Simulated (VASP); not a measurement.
# CoSn (P6/mmm) in VASP: further runs

The runs below take CoSn through single point, with PBEsol.

Everything below comes from runs of VASP 6.6.1. Logs are shortened: lines on timing, memory, paths and dates and some standing lists are left out, and cuts for length are marked.

### 1 The cell of the first run

It takes space group P6/mmm (No. 191, hexagonal). The conventional cell has a = 4.907 Å, b = 4.907 Å, c = 4.315 Å, α = 90.00°, β = 90.00°, γ = 120.00°. Co (site symmetry mmm) has 6 Sn at 2.45 to 2.58 Å and 4 Co at 2.45 Å within 3.2 Å. Sn (site symmetry -6m2) has 6 Co at 2.58 Å and 3 Sn at 2.83 Å within 3.4 Å. Within 3.2 Å of Sn (site symmetry 6/mmm) lie 6 Co at 2.45 Å.

### 2 Single point, PBEsol (biaxial strain in the a-b plane: -6.0 %, then relaxed in part)

Contents of INCAR:

```
SYSTEM = CoSn
PREC     = Accurate       ! precision mode
ENCUT    = 520            ! plane-wave cutoff, eV
EDIFF    = 1E-7           ! SCF threshold, eV
ISMEAR   = 0              ! smearing method
SIGMA    = 0.1            ! smearing width, eV
LREAL    = .False.        ! projectors in reciprocal space
LASPH    = .True.         ! aspherical terms in the spheres
NELM     = 60             ! most SCF steps
ALGO     = Fast           ! electronic algorithm
ISIF     = 2              ! what is computed and relaxed
LWAVE    = .False.        ! write WAVECAR
LCHARG   = .False.        ! write CHGCAR
GGA      = PS             ! functional
NBANDS   = 44             ! bands
```

Contents of KPOINTS:

```
regular mesh
0
Gamma
  12 12 8
  0 0 0
```

Contents of POSCAR:

```
CoSn
1.0
    4.9065328659      0.0000000000      0.0000000000
   -2.4532664329      4.2491821064      0.0000000000
    0.0000000000      0.0000000000      4.3154362038
Co Sn
3 3
Direct
    0.0000000000      0.5000000000      0.0000000000
    0.5000000000      0.5000000000      0.0000000000
    0.5000000000      0.0000000000      0.0000000000
    0.6666666667      0.3333333333      0.5000000000
    0.3333333333      0.6666666667      0.5000000000
    0.0000000000      0.0000000000      0.0000000000
```

Potentials or basis: VASP PAW PBE potentials, release 64 (Co, Sn_d).

Command:

```console
$ cat potpaw_PBE.64/Co/POTCAR potpaw_PBE.64/Sn_d/POTCAR > POTCAR
$ mpirun -np 1 vasp_std > vasp.out
```

OUTCAR:

```text
SYSTEM = CoSn
   PREC = Accurate
   ENCUT = 520
   EDIFF = 1E-7
   ISMEAR = 0
   LREAL = .False.
   LASPH = .True.
   NELM = 60
   ISIF = 2
   GGA = PS

 ion  position               nearest neighbor table
   1  0.000  0.500  0.000-   6 2.45   6 2.45   2 2.45   2 2.45   3 2.45   3 2.45   5 2.58   5 2.58
                             4 2.58   4 2.58
   2  0.500  0.500  0.000-   3 2.45   3 2.45   1 2.45   1 2.45   6 2.45   6 2.45   5 2.58   5 2.58
                             4 2.58   4 2.58
   3  0.500  0.000  0.000-   2 2.45   2 2.45   6 2.45   6 2.45   1 2.45   1 2.45   5 2.58   5 2.58
                             4 2.58   4 2.58
   4  0.667  0.333  0.500-   3 2.58   3 2.58   1 2.58   1 2.58   2 2.58   2 2.58   5 2.83   5 2.83
                             5 2.83   6 3.56   6 3.56   6 3.56   6 3.56   6 3.56   6 3.56
   5  0.333  0.667  0.500-   3 2.58   3 2.58   1 2.58   1 2.58   2 2.58   2 2.58   4 2.83   4 2.83
                             4 2.83   6 3.56   6 3.56   6 3.56   6 3.56   6 3.56   6 3.56
   6  0.000  0.000  0.000-   1 2.45   1 2.45   3 2.45   3 2.45   2 2.45   2 2.45   5 3.56   4 3.56
                             5 3.56   4 3.56   4 3.56   4 3.56   5 3.56   5 3.56   4 3.56   5 3.56

  LATTYP: Found a hexagonal cell.
 ALAT       =     4.9065328659
 C/A-ratio  =     0.8795286451

  Lattice vectors:

 A1 = (   4.9065328659,   0.0000000000,   0.0000000000)
 A2 = (  -2.4532664329,   4.2491821064,   0.0000000000)
 A3 = (   0.0000000000,   0.0000000000,   4.3154362038)

Analysis of symmetry for initial positions (statically):
=====================================================================
 Subroutine PRICEL returns:
 Original cell was already a primitive cell.

 Routine SETGRP: Setting up the symmetry group for a
 hexagonal supercell.

 Subroutine GETGRP returns: Found 24 space group operations
 (whereof 24 operations were pure point group operations)
 out of a pool of 24 trial point group operations.

The static configuration has the point symmetry D_6h.

Analysis of symmetry for dynamics (positions and initial velocities):
=====================================================================
 Subroutine PRICEL returns:
 Original cell was already a primitive cell.

 Routine SETGRP: Setting up the symmetry group for a
 hexagonal supercell.

 Subroutine GETGRP returns: Found 24 space group operations
 (whereof 24 operations were pure point group operations)
 out of a pool of 24 trial point group operations.

The dynamic configuration has the point symmetry D_6h.

 Subroutine INISYM returns: Found 24 space group operations
 (whereof 24 operations are pure point group operations),
[... 104 lines left out ...]
   EDIFF  = 0.1E-06   stopping-criterion for ELM
   LREAL  =      F    real-space projection
   EDIFFG = 0.1E-05   stopping-criterion for IOM
   NSW    =      0    number of steps for IOM
   IBRION =     -1    ionic relax: 0-MD 1-quasi-New 2-CG
   NFREE  =      0    steps in history (QN), initial steepest desc. (CG)
   ISIF   =      2    stress and relaxation
   ISYM   =      2    0-nonsym 1-usesym 2-fastsym
   POTIM  = 0.5000    time-step for ionic-motion
   TEBEG  =    0.0;   TEEND  =   0.0 temperature during run
   PSTRESS=    0.0 pullay stress
   NELECT =      69.0000    total number of electrons
   NUPDOWN=      -1.0000    fix difference up-down
   EMIN   =  10.00;   EMAX   =-10.00  energy-range for DOS
   EFERMI =   0.00;   METHOD = LEGACY
   ISMEAR =     0;   SIGMA  =   0.10  broadening in eV -4-tet -1-fermi 0-gaus
   EFERMI_NEDOS =   21; number of points for ismear=-14 and -15
   IALGO  =     68    algorithm
   IMIX   =      4    mixing-type and parameters
     AMIX     =   0.40;   BMIX     =  1.00
     AMIX_MAG =   1.60;   BMIX_MAG =  1.00
  volume/ion in A,a.u.               =      15.00       101.19
  Fermi-wavevector in a.u.,A,eV,Ry     =   1.498498  2.831751 30.551847  2.245497
  Thomas-Fermi vector in A             =   2.610250
   LORBIT       =      0    0 simple, 1 ext, 2 COOP (PROOUT), +10 PAW based schemes
   GGA     = PS    functional components
   LHFCALC =     F    Hartree Fock is set to
   AEXX    =    0.0000 exact exchange contribution
   IVDW    =     0    specifies the selected vdW correction
   LEPSILON=     F    determine dielectric tensor
   LRPA    =     F    only Hartree local field effects (RPA)
 non-spin polarized calculation
 RMM-DIIS sequential band-by-band and
 Gauss-broadening in eV      SIGMA  =   0.10
  energy-cutoff  :      520.00
  volume of cell :       89.97
 maximum number of plane-waves:      2445
   NGX = 19   NGY = 19   NGZ = 17

 number of electron      68.9999996 magnetization

 Free energy of the ion-electron system (eV)
  ---------------------------------------------------
  ext. energy  EPLUGINS =         0.00000000
  ---------------------------------------------------
  free energy    TOTEN  =       -36.10205550 eV

  energy without entropy =      -36.07342180  energy(sigma->0) =      -36.08773865

 E-fermi :  11.5558     XC(G=0): -12.5725

 val. band max:       11.5533696778   @ k =   0.2500   0.0833   0.5000
 cond. band min:      11.5580382829   @ k =   0.3333   0.2500   0.3750
 fundamental gap:      0.0046686051
 Fermi energy:        11.5558289810

 k-point     1 :       0.0000    0.0000    0.0000
  band No.  band energies     occupation
      1      -9.9881      2.00000
      2      -9.9881      2.00000
      3      -9.9138      2.00000
      4      -9.8437      2.00000
      5      -9.8437      2.00000
      6      -9.7925      2.00000
[... 1117 lines left out ...]
     43      17.1660      0.00000
     44      18.4607      0.00000

 [... further k-points ...]
[... 5 lines left out ...]
  --------------------------------------------------------------------------------------
  -------------------------------------------------------------------------------------
  Total       15.1148122     15.1148122     -0.0510758      0.0000000      0.0000000     -0.0000000
  in kB      269.1587984    269.1587984     -0.9095381      0.0000000      0.0000000     -0.0000000
  external PRESSURE =     179.1360196 kB  Pullay stress =       0.0000000 kB

 VOLUME and BASIS-vectors are now :
 -----------------------------------------------------------------------------
  energy-cutoff  :      520.00
  volume of cell :       89.97
      direct lattice vectors                 reciprocal lattice vectors
     4.906532866  0.000000000  0.000000000     0.203809906  0.117669704  0.000000000
    -2.453266433  4.249182106  0.000000000     0.000000000  0.235339408  0.000000000
     0.000000000  0.000000000  4.315436204     0.000000000  0.000000000  0.231726285

 POSITION                                       TOTAL-FORCE (eV/Angst)
 -----------------------------------------------------------------------------------
     -1.22663      2.12459      0.00000        -0.000000      0.000000      0.000000
      1.22663      2.12459      0.00000        -0.000000      0.000000      0.000000
      2.45327      0.00000      0.00000        -0.000000      0.000000      0.000000
      2.45327      1.41639      2.15772         0.000000      0.000000     -0.000000
     -0.00000      2.83279      2.15772        -0.000000     -0.000000      0.000000
      0.00000      0.00000      0.00000        -0.000000      0.000000      0.000000
 -----------------------------------------------------------------------------------
    total drift:                                0.000000      0.000000     -0.000000

  FREE ENERGIE OF THE ION-ELECTRON SYSTEM (eV)
  ---------------------------------------------------
  free  energy   TOTEN  =       -36.1020555001 eV

  energy  without entropy=      -36.0734217987  energy(sigma->0) =      -36.08773865
```

OSZICAR:

```text
N       E                     dE             d eps       ncg     rms          rms(c)
DAV:   1     0.700362120978E+03    0.70036E+03   -0.31010E+04  8456   0.257E+03
DAV:   2     0.712638389176E+02   -0.62910E+03   -0.60868E+03  8360   0.612E+02
DAV:   3    -0.337443707141E+02   -0.10501E+03   -0.10211E+03  8484   0.229E+02
[... 11 lines left out ...]
RMM:  15    -0.361020544992E+02   -0.53404E-05   -0.59355E-05 15147   0.371E-02    0.492E-03
RMM:  16    -0.361020550867E+02   -0.58746E-06   -0.11224E-05 13313   0.187E-02    0.414E-03
RMM:  17    -0.361020553631E+02   -0.27647E-06   -0.47896E-06 11631   0.120E-02    0.195E-03
RMM:  18    -0.361020554694E+02   -0.10627E-06   -0.16863E-06 10560   0.576E-03    0.836E-04
RMM:  19    -0.361020555001E+02   -0.30684E-07   -0.36566E-07  6351   0.388E-03
   1 F= -.36102056E+02 E0= -.36087739E+02  d E =-.286337E-01
```

Wall time 3.7 min (1 thread of Intel Xeon 6975P-C (Granite Rapids), shared host); peak memory 0.41 GiB.

What came out:

```
Free energy            : -36.1021 eV
Pressure               : 17.9 GPa
Band gap on the k mesh : zero (an odd number of electrons rules out a gap without spin polarisation)
```

Stress tensor (GPa, compression positive):
```
26.92  0.00  0.00
 0.00 26.92  0.00
 0.00  0.00 -0.09
```

Caveat: the cell differs from its parent crystal (biaxial strain in the a-b plane: -6.0 %, then relaxed in part); the cell stands under pressure; the PAW data sets were made with another functional, which shifts forces and pressure a little; spin-orbit coupling is left out, which moves the levels of the heavy elements; the run has no spin polarisation. Spin polarisation is off, so any magnetic state and its effect on volume and gap are missing.

[end of part 1 of 2]
